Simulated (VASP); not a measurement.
A run of VASP 6.6.1 is set up as follows.

File INCAR:

```
SYSTEM = Fe
ALGO = Normal
EDIFF = 1E-7
ENCUT = 520
GGA = PE
ISIF = 2
ISMEAR = 0
LASPH = .TRUE.
LCHARG = .FALSE.
LREAL = .FALSE.
LWAVE = .FALSE.
NBANDS = 10
NELM = 60
PREC = Accurate
SIGMA = 0.05
```

Contents of KPOINTS:

```
k-points
0
G
  22 22 22
  0 0 0
```

Contents of POSCAR:

```
Fe
1.0
   -1.3932011820      1.3932011820      1.3932011820
    1.3932011820     -1.3932011820      1.3932011820
    1.3932011820      1.3932011820     -1.3932011820
Fe
1
Direct
    0.0000000000      0.0000000000      0.0000000000
```

Potentials or basis: VASP PAW PBE potentials, release 64 (Fe).

Run with:

```sh
$ cat potpaw_PBE.64/Fe/POTCAR > POTCAR
$ mpirun -np 1 vasp_std > vasp.out
```

(1) Predict the band gap on the k mesh.

(2) What does it give for the pressure?

## Answers

(1) zero (band 4 reaches 7.38 eV, above the bottom of band 5 at 5.36 eV).

(2) -8.2 GPa.

Caveat: the run has no spin polarisation.

Time and hardware: the PBE single point behind this took 24 s of wall time on one MPI rank of AMD EPYC 7R13 (Zen 3). The host was shared with other jobs.
